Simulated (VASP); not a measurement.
# Nd (P6_3/mmc) in VASP: single point with PBE+U

Aim: the single point of Nd with PBE+U.

Everything below comes from runs of VASP 6.6.1. Logs are shortened: lines on timing, memory, paths and dates and some standing lists are left out, and cuts for length are marked.

## (1) The cell of the first run

Symmetry: P6_3/mmc, No. 194, hexagonal system. The conventional cell has a = 3.680 Å, b = 3.680 Å, c = 5.930 Å, α = 90.00°, β = 90.00°, γ = 120.00°. Within 4.8 Å of Nd (site symmetry -6m2) lie 12 Nd at 3.65 to 3.68 Å.

## (2) Single point, PBE+U, collinear spin, ferromagnetic start

Input file INCAR:

```
SYSTEM = Nd
PREC = Accurate
ENCUT = 600
EDIFF = 1E-6
ISMEAR = -1
SIGMA = 0.1
LREAL = .False.
LASPH = .True.
NELM = 200
ALGO = Normal
ISIF = 2
LWAVE = .False.
LCHARG = .False.
ISPIN = 2
MAGMOM = 3.69 3.69
LORBIT = 11
LMAXMIX = 6
LDAU = .True.
LDAUTYPE = 2
LDAUL = 3
LDAUU = 6
LDAUJ = 0
LDAUPRINT = 1
GGA = PE
NBANDS = 25
GGA_COMPAT = .False.
```

Input file KPOINTS:

```
Automatic mesh
0
Gamma
  4 4 3
  0 0 0
```

Input file POSCAR:

```
Nd
1.0
    3.6800000000      0.0000000000      0.0000000000
   -1.8400000000      3.1869734860      0.0000000000
    0.0000000000      0.0000000000      5.9300000000
Nd
2
Direct
    0.3333333333      0.6666666667      0.2500000000
    0.6666666667      0.3333333333      0.7500000000
```

Potentials or basis: VASP PAW PBE potentials, release 64 (Nd).

Command:

```console
$ cat potpaw_PBE.64/Nd/POTCAR > POTCAR
$ mpirun -np 1 vasp_std > vasp.out
```

OUTCAR:

```text
SYSTEM = Nd
   PREC = Accurate
   ENCUT = 600
   EDIFF = 1E-6
   ISMEAR = -1
   LREAL = .False.
   LASPH = .True.
   NELM = 200
   ISIF = 2
   ISPIN = 2
   LORBIT = 11
   GGA = PE

 ion  position               nearest neighbor table
   1  0.333  0.667  0.250-
   2  0.667  0.333  0.750-

  LATTYP: Found a hexagonal cell.
 ALAT       =     3.6800000000
 C/A-ratio  =     1.6114130435

  Lattice vectors:

 A1 = (   3.6800000000,   0.0000000000,   0.0000000000)
 A2 = (  -1.8400000000,   3.1869734860,   0.0000000000)
 A3 = (   0.0000000000,   0.0000000000,   5.9300000000)

Analysis of symmetry for initial positions (statically):
=====================================================================
 Subroutine PRICEL returns:
 Original cell was already a primitive cell.

 Routine SETGRP: Setting up the symmetry group for a
 hexagonal supercell.

 Subroutine GETGRP returns: Found 24 space group operations
 (whereof 12 operations were pure point group operations)
 out of a pool of 24 trial point group operations.

The static configuration has the point symmetry D_3d.
 The point group associated with its full space group is D_6h.

Analysis of symmetry for dynamics (positions and initial velocities):
=====================================================================
 Subroutine PRICEL returns:
 Original cell was already a primitive cell.

 Routine SETGRP: Setting up the symmetry group for a
 hexagonal supercell.

 Subroutine GETGRP returns: Found 24 space group operations
 (whereof 12 operations were pure point group operations)
 out of a pool of 24 trial point group operations.

The dynamic configuration has the point symmetry D_3d.
 The point group associated with its full space group is D_6h.

Analysis of structural, dynamic, and magnetic symmetry:
=====================================================================
 Subroutine PRICEL returns:
 Original cell was already a primitive cell.

 Routine SETGRP: Setting up the symmetry group for a
 hexagonal supercell.

 Subroutine GETGRP returns: Found 24 space group operations
 (whereof 12 operations were pure point group operations)
 out of a pool of 24 trial point group operations.

The overall configuration has the point symmetry D_3d.
 The point group associated with its full space group is D_6h.

 Subroutine INISYM returns: Found 24 space group operations
 (whereof 12 operations are pure point group operations),
 and found     1 'primitive' translations

----------------------------------------------------------------------------------------

                                     Primitive cell

  volume of cell :      69.5474

  direct lattice vectors                    reciprocal lattice vectors
[... 152 lines left out ...]

atom =   2  type =  1  l = 3

 onsite density matrix

spin component  1

  0.0215  0.0000  0.0000  0.0000  0.0000  0.0000  0.0000
  0.0000  0.0095  0.0000  0.0000 -0.0000 -0.0000 -0.0000
  0.0000  0.0000  0.9770  0.0000  0.0000 -0.0000 -0.0000
  0.0000  0.0000  0.0000  0.0120 -0.0000  0.0000  0.0000
  0.0000 -0.0000  0.0000 -0.0000  0.9770 -0.0000  0.0000
  0.0000 -0.0000 -0.0000  0.0000 -0.0000  0.0095 -0.0000
  0.0000 -0.0000 -0.0000  0.0000  0.0000 -0.0000  0.9768

spin component  2

  0.0020 -0.0000  0.0000 -0.0000  0.0000 -0.0000 -0.0000
 -0.0000  0.0017  0.0000  0.0000  0.0000  0.0000  0.0000
  0.0000  0.0000  0.0005  0.0000 -0.0000  0.0000  0.0000
 -0.0000  0.0000  0.0000  0.0013 -0.0000  0.0000 -0.0000
  0.0000  0.0000 -0.0000 -0.0000  0.0005  0.0000  0.0000
 -0.0000  0.0000  0.0000  0.0000  0.0000  0.0017  0.0000
 -0.0000  0.0000  0.0000 -0.0000  0.0000  0.0000  0.0004

 occupancies and eigenvectors

  o =  0.0004  v =  0.0000  0.0000  0.0000  0.0000  0.0000  0.0000  0.0000  0.0000 -0.0000 -0.0000  0.0000 -0.0000 -0.0000  1.0000      0.0000  0.0000  0.0000  0.0000  0.0000  0.0000  0.0000  0.0000  0.0000  0.0000  0.0000  0.0000  0.0000  0.0000
  o =  0.0005  v =  0.0000  0.0000  0.0000  0.0000  0.0000  0.0000  0.0000 -0.0000 -0.0000  0.0000  0.0000  1.0000 -0.0000  0.0000      0.0000  0.0000  0.0000  0.0000  0.0000  0.0000  0.0000  0.0000  0.0000  0.0000  0.0000  0.0000  0.0000  0.0000
  o =  0.0005  v =  0.0000  0.0000  0.0000  0.0000  0.0000  0.0000  0.0000 -0.0000  0.0000  1.0000 -0.0000 -0.0000 -0.0000  0.0000      0.0000  0.0000  0.0000  0.0000  0.0000  0.0000  0.0000  0.0000  0.0000  0.0000  0.0000  0.0000  0.0000  0.0000
  o =  0.0013  v =  0.0000  0.0000  0.0000  0.0000  0.0000  0.0000  0.0000  0.0000  0.0000  0.0000  1.0000 -0.0000 -0.0000 -0.0000      0.0000  0.0000  0.0000  0.0000  0.0000  0.0000  0.0000  0.0000  0.0000  0.0000  0.0000  0.0000  0.0000  0.0000
  o =  0.0017  v =  0.0000  0.0000  0.0000  0.0000  0.0000  0.0000  0.0000  0.0000  0.8610  0.0000  0.0000  0.0000  0.5085  0.0000      0.0000  0.0000  0.0000  0.0000  0.0000  0.0000  0.0000  0.0000  0.0000  0.0000  0.0000  0.0000  0.0000  0.0000
  o =  0.0017  v =  0.0000  0.0000  0.0000  0.0000  0.0000  0.0000  0.0000  0.0000 -0.5085  0.0000  0.0000 -0.0000  0.8610 -0.0000      0.0000  0.0000  0.0000  0.0000  0.0000  0.0000  0.0000  0.0000  0.0000  0.0000  0.0000  0.0000  0.0000  0.0000
  o =  0.0020  v =  0.0000  0.0000  0.0000  0.0000  0.0000  0.0000  0.0000  1.0000 -0.0000  0.0000 -0.0000  0.0000 -0.0000 -0.0000      0.0000  0.0000  0.0000  0.0000  0.0000  0.0000  0.0000  0.0000  0.0000  0.0000  0.0000  0.0000  0.0000  0.0000
  o =  0.0095  v =  0.0000 -0.6261  0.0000  0.0000  0.0000 -0.7797  0.0000  0.0000  0.0000  0.0000  0.0000  0.0000  0.0000  0.0000      0.0000  0.0000  0.0000  0.0000  0.0000  0.0000  0.0000  0.0000  0.0000  0.0000  0.0000  0.0000  0.0000  0.0000
  o =  0.0095  v = -0.0000 -0.7797 -0.0000 -0.0000  0.0000  0.6261 -0.0000  0.0000  0.0000  0.0000  0.0000  0.0000  0.0000  0.0000      0.0000  0.0000  0.0000  0.0000  0.0000  0.0000  0.0000  0.0000  0.0000  0.0000  0.0000  0.0000  0.0000  0.0000
  o =  0.0120  v = -0.0000  0.0000 -0.0000  1.0000  0.0000  0.0000  0.0000  0.0000  0.0000  0.0000  0.0000  0.0000  0.0000  0.0000      0.0000  0.0000  0.0000  0.0000  0.0000  0.0000  0.0000  0.0000  0.0000  0.0000  0.0000  0.0000  0.0000  0.0000
  o =  0.0215  v =  1.0000  0.0000 -0.0000  0.0000 -0.0000  0.0000  0.0000  0.0000  0.0000  0.0000  0.0000  0.0000  0.0000  0.0000      0.0000  0.0000  0.0000  0.0000  0.0000  0.0000  0.0000  0.0000  0.0000  0.0000  0.0000  0.0000  0.0000  0.0000
  o =  0.9768  v =  0.0000 -0.0000 -0.0000  0.0000  0.0000 -0.0000 -1.0000  0.0000  0.0000  0.0000  0.0000  0.0000  0.0000  0.0000      0.0000  0.0000  0.0000  0.0000  0.0000  0.0000  0.0000  0.0000  0.0000  0.0000  0.0000  0.0000  0.0000  0.0000
  o =  0.9770  v =  0.0000  0.0000 -0.0000 -0.0000  1.0000 -0.0000  0.0000  0.0000  0.0000  0.0000  0.0000  0.0000  0.0000  0.0000      0.0000  0.0000  0.0000  0.0000  0.0000  0.0000  0.0000  0.0000  0.0000  0.0000  0.0000  0.0000  0.0000  0.0000
  o =  0.9770  v =  0.0000  0.0000  1.0000 -0.0000  0.0000 -0.0000 -0.0000  0.0000  0.0000  0.0000  0.0000  0.0000  0.0000  0.0000      0.0000  0.0000  0.0000  0.0000  0.0000  0.0000  0.0000  0.0000  0.0000  0.0000  0.0000  0.0000  0.0000  0.0000

 number of electron      28.0000003 magnetization       7.3885777

 Free energy of the ion-electron system (eV)
  ---------------------------------------------------
  ext. energy  EPLUGINS =         0.00000000
  ---------------------------------------------------
  free energy    TOTEN  =       -11.18312156 eV

  energy without entropy =      -11.07676310  energy(sigma->0) =      -11.12994233

 E-fermi :   4.7929     XC(G=0):  -9.8906

 val. band max:        4.7444536036   @ k =   0.2500   0.2500   0.0000
 cond. band min:       4.8245694022   @ k =   0.5000   0.0000   0.3333
 fundamental gap:      0.0801157986
 Fermi energy:         4.7928707477

 spin component 1

 k-point     1 :       0.0000    0.0000    0.0000
  band No.  band energies     occupation
      1     -33.6463      1.00000
      2     -33.5191      1.00000
      3     -15.1100      1.00000
      4     -14.3127      1.00000
      5     -14.3127      1.00000
      6     -14.1698      1.00000
[... 213 lines left out ...]
     24       6.1807      0.00000
     25       6.2623      0.00000
 Fermi energy:         4.7928707477

 spin component 2

 k-point     1 :       0.0000    0.0000    0.0000
  band No.  band energies     occupation
      1     -32.1508      1.00000
      2     -32.0111      1.00000
      3     -13.9675      1.00000
      4     -13.1652      1.00000
      5     -13.1652      1.00000
      6     -13.0130      1.00000
[... 213 lines left out ...]
     24       8.0165      0.00000
     25       8.2319      0.00000

------------------------ aborting loop because EDIFF is reached ----------------------------------------

  FORCE on cell =-STRESS in cart. coord.  units (eV):
  Direction    XX          YY          ZZ          XY          YZ          ZX
  --------------------------------------------------------------------------------------
  -------------------------------------------------------------------------------------
  Total        0.7413035      0.7413035      0.1136943      0.0000000     -0.0000000     -0.0000000
  in kB       17.0775534     17.0775534      2.6191972      0.0000000     -0.0000000     -0.0000000
  external PRESSURE =      12.2581013 kB  Pullay stress =       0.0000000 kB

 VOLUME and BASIS-vectors are now :
 -----------------------------------------------------------------------------
  energy-cutoff  :      600.00
  volume of cell :       69.55
      direct lattice vectors                 reciprocal lattice vectors
     3.680000000  0.000000000  0.000000000     0.271739130  0.156888660  0.000000000
    -1.840000000  3.186973486  0.000000000     0.000000000  0.313777320  0.000000000
     0.000000000  0.000000000  5.930000000     0.000000000  0.000000000  0.168634064

 POSITION                                       TOTAL-FORCE (eV/Angst)
 -----------------------------------------------------------------------------------
     -0.00000      2.12465      1.48250        -0.000000     -0.000000      0.000000
      1.84000      1.06232      4.44750         0.000000      0.000000      0.000000
 -----------------------------------------------------------------------------------
    total drift:                               -0.000000      0.000000     -0.000000

  FREE ENERGIE OF THE ION-ELECTRON SYSTEM (eV)
  ---------------------------------------------------
  free  energy   TOTEN  =       -11.1831215601 eV

  energy  without entropy=      -11.0767631013  energy(sigma->0) =      -11.12994233

 total charge

# of ion       s       p       d       f       tot
--------------------------------------------------
    1        2.020   5.295   0.675   2.989  10.978
    2        2.020   5.295   0.675   2.989  10.978
--------------------------------------------------
tot          4.040  10.590   1.349   5.977  21.957

 magnetization (x)

# of ion       s       p       d       f       tot
--------------------------------------------------
    1       -0.007  -0.080   0.211   2.972   3.096
    2       -0.007  -0.080   0.211   2.972   3.096
--------------------------------------------------
tot         -0.014  -0.160   0.422   5.945   6.192
```

Wall time 2.7 min (1 thread of Intel Xeon 8481C, shared host); peak memory 0.25 GiB.

What came out:

| Item | Value |
| --- | --- |
| Free energy | -11.1831 eV |
| Pressure | 1.2 GPa |
| Net moment | 7.39 μB per cell |
| Site moments | Nd +3.10 μB |
| Valence electrons inside the program's atomic spheres | Nd 10.98 |

Eigenvalues of the final occupation matrices:
| site | spin | trace | eigenvalues |
| --- | --- | --- | --- |
| site 1 f | 1 | 2.98 | 0.01 0.01 0.01 0.02 0.98 0.98 0.98 |
| site 1 f | 2 | 0.01 | 0.00 0.00 0.00 0.00 0.00 0.00 0.00 |
| site 2 f | 1 | 2.98 | 0.01 0.01 0.01 0.02 0.98 0.98 0.98 |
| site 2 f | 2 | 0.01 | 0.00 0.00 0.00 0.00 0.00 0.00 0.00 |

Caveat: the k points lie up to 0.49 Å⁻¹ apart; the magnetic or orbital state may not be the lowest; spin-orbit coupling is left out, which moves the levels of the heavy elements. The state reached can hang on the start; a lower one may exist.
